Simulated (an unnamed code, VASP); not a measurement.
## Two plane-wave programs on BAs

Contents of POSCAR:

```
BAs
1.0
   -0.0380339445      2.4016710116      2.4016710116
    2.4016710116     -0.0380339445      2.4016710116
    2.4016710116      2.4016710116     -0.0380339445
B As
1 1
Direct
   -0.0005846621     -0.0005846621     -0.0005846621
    0.2505846621      0.2505846621      0.2505846621
```

File INCAR.step1:

```
SYSTEM = BAs
PREC     = Accurate       ! precision mode
ENCUT    = 520            ! plane-wave cutoff, eV
EDIFF    = 1E-5           ! SCF threshold, eV
ISMEAR   = 0              ! smearing method
SIGMA    = 0.01           ! smearing width, eV
LREAL    = .False.        ! projectors in reciprocal space
LASPH    = .True.         ! aspherical terms in the spheres
NELM     = 60             ! most SCF steps
ALGO     = Normal         ! electronic algorithm
ISIF     = 2              ! what is computed and relaxed
LWAVE    = .True.         ! write WAVECAR
LCHARG   = .False.        ! write CHGCAR
GGA      = PE             ! functional
NBANDS   = 11             ! bands
```

Contents of INCAR.step2:

```
SYSTEM = BAs
PREC     = Accurate       ! precision mode
ENCUT    = 520            ! plane-wave cutoff, eV
EDIFF    = 1E-6           ! SCF threshold, eV
ISMEAR   = 0              ! smearing method
SIGMA    = 0.01           ! smearing width, eV
LREAL    = .False.        ! projectors in reciprocal space
LASPH    = .True.         ! aspherical terms in the spheres
NELM     = 60             ! most SCF steps
ALGO     = Normal         ! electronic algorithm
ISIF     = 2              ! what is computed and relaxed
LWAVE    = .False.        ! write WAVECAR
LCHARG   = .False.        ! write CHGCAR
GGA      = PE             ! functional
LHFCALC  = .True.         ! exact exchange
HFSCREEN = 0.2079         ! screening, 1/A
PRECFOCK = Normal       
ISTART   = 1            
NBANDS   = 11             ! bands
```

File KPOINTS:

```
Automatic mesh
0
Gamma
  6 6 6
  0 0 0
```

Input for the unnamed code:

```yaml
crystal:
  lattice:
    - [-0.0380339445, 2.4016710116, 2.4016710116]
    - [2.4016710116, -0.0380339445, 2.4016710116]
    - [2.4016710116, 2.4016710116, -0.0380339445]
  atoms:
    - { symbol: B, position: [-0.0005846621, -0.0005846621, -0.0005846621] }
    - { symbol: As, position: [0.2505846621, 0.2505846621, 0.2505846621] }
kpoints:
  mp_grid: { grid: [6, 6, 6] }
  band_path:
    path:
      - [0.0, 0.0, 0.0]
      - [-0.5, -0.5, 0.0]
      - [-0.375, -0.375, 0.25]
      - [-0.375, 0.0, 0.375]
      - [0.0, 0.0, 0.5]
      - [-0.5, -0.25, 0.25]
      - [0.001302, 0.403646, 0.403646]
    npoints: 1
hamiltonian:
  xc: hse06
scf:
  occupations: { method: fixed }
  n_extra_bands: 4
output:
  forces: true
  stress: true
  eigenvalues: true
```

Change from the starting cell: epitaxial_111 strain +2.0%.

Alike in both runs: task single point; functional HSE06; k mesh 6 × 6 × 6; no spin polarisation.

|  | VASP | unnamed code |
| --- | --- | --- |
| version | VASP 6.6.1 | unnamed code |
| potentials or method | VASP PAW PBE potentials, release 64 (B, As) | plane waves, PAW |
| plane-wave cutoff (eV) | 520 | 420 |
| occupations | gaussian, width 0.01 eV | fixed |
| valence electrons in the cell | 8 | 18 |

```tsv
	VASP	unnamed code	unnamed code less VASP
gap on the k mesh at the Fermi level (eV)	1.88	1.87	-0.009
pressure (GPa)	-5.9	-5.7	+0.15
traceless stress, the component that is largest in VASP (GPa)	2.32	2.32	-0.001
rms of the force components (eV/Å)	0.005	0.005	-0.0003
```

Atom by atom the forces differ by 0.000 eV/Å (rms over components). VASP's potentials hold 8 valence electrons a cell and the unnamed code's 18, so a difference there can come from the potentials and not from the codes. The unnamed code's warnings: stress exchange threshold loose, stress scf threshold loose.

Cost of the runs:

|  | unnamed code | VASP |
| --- | --- | --- |
| wall time | 17 s | not given |
| run on | 2 threads | 1 core |
| processor | AMD EPYC 7R13 (Zen 3) | virtual AMD Turin |
| GPUs | 1 NVIDIA H100 GPU | none |
| launch command | not recorded | `mpirun -np 1 vasp_std > vasp.out` |

Each run was timed once on a shared host, so it is rough. A run may also have computed things that aren't shown. The unnamed code was a development build.
